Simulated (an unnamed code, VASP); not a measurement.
## Two plane-wave programs on BiTe

```
CELL_PARAMETERS angstrom
2.39925 1.38521 3.32292
-2.39925 1.38521 3.32292
0.00000 -2.77041 3.32292
ATOMIC_POSITIONS crystal
Bi 0.50000 0.50000 0.50000
Te 0.00000 0.00000 0.00000
```

Change from the starting cell: strain +0.0400 x Voigt [0, 0, 1, 0, 0, 0], atoms carried along.

Alike in both runs: task single point; functional PBEsol; k mesh 18 × 18 × 18; occupations gaussian, width 0.15 eV; no spin polarisation.

```csv
,VASP,unnamed code
version,VASP 6.6.1,unnamed code
potentials or method,"VASP PAW PBE potentials, release 64 (Bi_d, Te)","scalar-relativistic, plane waves, PAW"
plane-wave cutoff (eV),520,420
valence electrons in the cell,21,31
```

|  | VASP | unnamed code | unnamed code less VASP |
| --- | --- | --- | --- |
| gap on the k mesh at the Fermi level (eV) | none | none | - |
| pressure (GPa) | -1.6 | -1.6 | +0.02 |
| traceless stress, the component that is largest in VASP (GPa) | -0.09 | -0.09 | +0.002 |

VASP's potentials were made for PBE, not for PBEsol. A gap of «none» marks a metal or a gap that the smearing closes. VASP's potentials hold 21 valence electrons a cell and the unnamed code's 31, so a difference there can come from the potentials and not from the codes.

Neither program's run includes spin-orbit coupling.

Cost of the runs:

- unnamed code: 19 s of wall time on 1 thread of an Intel Xeon 6975P-C (Granite Rapids), started by `dft run input.yaml --threads 1 --pin off --max-ram 2560MiB --backend cpu --events-out ev --progress --plain --runs-dir out`.

Each time is that of a single run on a host shared with other jobs, which can slow it. A run may also have computed things that aren't shown. The unnamed code was a development build. These times show the scale of the cost.
